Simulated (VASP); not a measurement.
Input of a VASP 6.6.1 run:

Contents of INCAR:

```
PREC = Accurate
ENCUT = 520
EDIFF = 1E-6
ISMEAR = -1
SIGMA = 0.01
LREAL = F
LASPH = T
NELM = 120
ALGO = Normal
ISIF = 2
LWAVE = F
LCHARG = T
GGA = PE
LELF = T
LVHAR = T
NBANDS = 117
NELECT = 200.0
GGA_COMPAT = F
```

KPOINTS

```
regular mesh
0
Gamma
  1 1 1
```

The input POSCAR:

```
Ti8O17
1.0
    0.0000000000     -7.5970067500      0.0000000000
    7.5970067500      0.0000000000      0.0000000000
   -1.8992516900      1.8992516900      4.8515712600
Ti O
8 17
Direct
   -0.0067312812     -0.0142657330     -0.0195271273
    0.3752596965      0.1257474668      0.5052750377
    0.0376294986      0.5081276126     -0.0020990488
    0.3727982417      0.6350662698      0.5163163151
    0.5057667137      0.0084752446      0.0111503226
    0.8817889607      0.1237924839      0.5018931731
    0.4510000115      0.4944214562     -0.0093379559
    0.8540245657      0.6008384891      0.4436324860
    0.5262264820      0.2240014554      0.9309078480
    0.0974968396      0.0862637723      0.3986739616
    0.2722756603      0.0336906565      0.0952205002
    0.4012298584      0.3865614440      0.5808279104
    0.4956978284      0.7229302682      0.9112275719
    0.1125304310      0.5582596516      0.3985126172
    0.2951536410      0.6650544597      0.1694470013
    0.3662202653      0.9078760588      0.6262377504
    0.9427628991      0.2011676436      0.8977061250
    0.5979899925      0.0770913350      0.4165408032
    0.7749937399     -0.0029975881      0.0926692877
    0.8809459641      0.3824169544      0.5668444566
    0.9799000090      0.7131187055      0.8877070768
    0.5925910032      0.5710309433      0.3900721490
    0.7897475483      0.5238493503      0.0749612406
    0.8972874189      0.8751137985      0.5706780372
    0.2210391231      0.3554702678      0.8914769830
```

Potentials or basis: VASP PAW PBE potentials, release 64 (Ti_sv, O).

Run with:

```sh
$ cat potpaw_PBE.64/Ti_sv/POTCAR potpaw_PBE.64/O/POTCAR > POTCAR
$ mpirun -np 1 vasp_gam > vasp.out
```

Task: Predict the largest force.

Result: 0.101 eV/Å.

Forces on the atoms (eV/Å):
```
Ti  -0.025 -0.026 -0.007
Ti  -0.016  0.027  0.015
Ti  -0.051  0.069 -0.013
Ti  -0.031 -0.029  0.022
Ti  -0.043  0.006  0.025
Ti  -0.023  0.015  0.014
Ti   0.019 -0.099  0.008
Ti  -0.008 -0.018  0.064
O    0.053 -0.010  0.006
O   -0.004 -0.023  0.012
O    0.001  0.005 -0.020
O    0.023  0.001 -0.014
O    0.002 -0.013  0.048
O   -0.012  0.044  0.017
O    0.060 -0.015 -0.034
O    0.015  0.016 -0.035
O    0.050  0.014  0.026
O   -0.007 -0.025  0.010
O   -0.005  0.012 -0.017
O    0.012  0.000  0.002
O    0.036  0.003 -0.007
O   -0.007  0.021  0.015
O    0.009  0.011 -0.087
O    0.027  0.002 -0.008
O   -0.072  0.012 -0.042
```

Caveat: the k points lie up to 1.28 Å⁻¹ apart, too coarse for converged energies, forces and pressures; the cell carries a net charge on a neutralising background, which shifts energy and pressure.

Time and hardware: the PBE single point behind this (25 atoms in its input) took 2.1 min of wall time on one MPI rank of Intel Xeon 8481C. The host was shared with other jobs, which can slow a run.
